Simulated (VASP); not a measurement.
# Li: single point with BLYP

The system is Li.

```
CELL_PARAMETERS angstrom
-2.13142 1.75502 1.55989
1.75502 -2.13142 1.55989
3.97091 3.97091 -2.24927
ATOMIC_POSITIONS crystal
Li 0.95915 0.04085 0.00000
Li 0.79085 0.20915 0.50000
```

This isn't the form of Li at room conditions, which is bcc.

* Program: VASP 6.6.1
* Task: single point
* Functional: BLYP
* Potentials or basis: VASP PAW PBE potentials, release 64 (Li_sv)
* Cutoff: 750 eV
* k mesh: 15 × 15 × 7
* Occupations: fermi-dirac, width 0.1 eV
* Spin: no spin polarisation
* Dipole correction: no
* Further INCAR settings: ALGO = Normal; EDIFF = 1e-06; NBANDS = 10

- Pressure: -1.4 GPa
- Band gap on the k mesh: zero (bands 3 and 4 overlap by 4.26 eV)

Stress tensor (GPa, compression positive):
```
-1.33  0.07  0.01
 0.07 -1.33  0.01
 0.01  0.01 -1.39
```

Levels at points of the mesh, in eV from the Fermi level:
```tsv
k point	band 1	band 2	band 3	band 4	band 5	band 6	band 7
(0.00, 0.00, 0.00)	-47.38	-47.37	-3.40	0.05	2.64	11.33	11.39
```

Wall time 5.2 min on 1 thread of Intel Xeon 8259CL, with other jobs on the host, peak memory 0.37 GiB.

Caveat: the PAW data sets were made with another functional, which shifts forces and pressure a little.
